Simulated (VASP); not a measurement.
Write the native input for VASP 6.6.1 that does the following.

| Quantity | Value |
| --- | --- |
| Task | equation of state |
| Functional | AM05 |
| Potentials or basis | VASP PAW PBE potentials, release 64 (Sn_d, O) |
| Cutoff | 520 eV |
| k mesh | 8 × 8 × 8 |
| Occupations | gaussian, width 0.03 eV |
| Spin | no spin polarisation |
| Tolerance level | tight |
| Purpose | equation of state |
| Eos scales | [0.92, 0.96, 1.0, 1.04, 1.08] |
| Further INCAR settings | ALGO = Normal; EDIFF = 1e-06; NSW = 0 |

The structure of SnO2 lies in POSCAR.step2:

```
SnO2
1.0
    1.5952377869      0.9210109657      4.7357117578
   -1.5952377869      0.9210109657      4.7357117578
    0.0000000000     -1.8420219315      4.7357117578
Sn O
1 2
Direct
    0.5000000000      0.5000000000      0.5000000000
    0.7628300000      0.7628300000      0.7628300000
    0.2371700000      0.2371700000      0.2371700000
```

The structure of SnO2 lies in POSCAR.step3:

```
SnO2
1.0
    1.6170930752      0.9336291223      4.8005925840
   -1.6170930752      0.9336291223      4.8005925840
    0.0000000000     -1.8672582446      4.8005925840
Sn O
1 2
Direct
    0.5000000000      0.5000000000      0.5000000000
    0.7628300000      0.7628300000      0.7628300000
    0.2371700000      0.2371700000      0.2371700000
```

The structure of SnO2 lies in POSCAR.step4:

```
SnO2
1.0
    1.6383730560      0.9459151249      4.8637655204
   -1.6383730560      0.9459151249      4.8637655204
    0.0000000000     -1.8918302499      4.8637655204
Sn O
1 2
Direct
    0.5000000000      0.5000000000      0.5000000000
    0.7628300000      0.7628300000      0.7628300000
    0.2371700000      0.2371700000      0.2371700000
```

The structure of SnO2 lies in POSCAR.step5:

```
SnO2
1.0
    1.6591141573      0.9578900053      4.9253387091
   -1.6591141573      0.9578900053      4.9253387091
    0.0000000000     -1.9157800107      4.9253387091
Sn O
1 2
Direct
    0.5000000000      0.5000000000      0.5000000000
    0.7628300000      0.7628300000      0.7628300000
    0.2371700000      0.2371700000      0.2371700000
```

One way to write it, as run:

POSCAR.step1

```
SnO2
1.0
    1.5727666559      0.9080372522      4.6690027064
   -1.5727666559      0.9080372522      4.6690027064
    0.0000000000     -1.8160745044      4.6690027064
Sn O
1 2
Direct
    0.5000000000      0.5000000000      0.5000000000
    0.7628300000      0.7628300000      0.7628300000
    0.2371700000      0.2371700000      0.2371700000
```

INCAR

```
SYSTEM = SnO2
ALGO     = Normal         ! electronic algorithm
EDIFF    = 1E-6           ! SCF threshold, eV
EFERMI   = MIDGAP       
ENCUT    = 520            ! plane-wave cutoff, eV
GGA      = AM             ! functional
GGA_COMPAT= .False.      
ISIF     = 2              ! what is computed and relaxed
ISMEAR   = 0              ! smearing method
KPAR     = 8            
LASPH    = .True.         ! aspherical terms in the spheres
LCHARG   = .False.        ! write CHGCAR
LREAL    = .False.        ! projectors in reciprocal space
LWAVE    = .False.        ! write WAVECAR
NELM     = 120            ! most SCF steps
NSW      = 0              ! ionic steps
PREC     = Accurate       ! precision mode
SIGMA    = 0.03           ! smearing width, eV
```

KPOINTS

```
Automatic mesh
0
Gamma
  8 8 8
  0 0 0
```

Potentials or basis: VASP PAW PBE potentials, release 64 (Sn_d, O).

Launch:

```console
$ cat potpaw_PBE.64/Sn_d/POTCAR potpaw_PBE.64/O/POTCAR > POTCAR
$ cp POSCAR.step1 POSCAR
$ mpirun -np 8 vasp_std > vasp.out
$ cp POSCAR.step2 POSCAR
$ mpirun -np 8 vasp_std > vasp.out
$ cp POSCAR.step3 POSCAR
$ mpirun -np 8 vasp_std > vasp.out
$ cp POSCAR.step4 POSCAR
$ mpirun -np 8 vasp_std > vasp.out
$ cp POSCAR.step5 POSCAR
$ mpirun -np 8 vasp_std > vasp.out
```

It gave:

```
Equilibrium volume                        : 14.08 Å³/atom
Bulk modulus at fixed shape and positions : 153 GPa
Pressure derivative of the bulk modulus   : 4.8 (rough: it moves with the points fitted)
```

Caveat: the cell was scaled at fixed shape and fractional positions, which overstates the stiffness of a crystal with free parameters, most of all of layers and chains; the PAW data sets were made with another functional, which shifts forces and pressure a little; spin-orbit coupling is left out, which moves the levels of the heavy elements.

It took 96 s on 8 MPI ranks on Intel(R) Xeon(R) 6975P-C (Granite Rapids), with other jobs on the host, peak memory 0.27 GiB a rank.
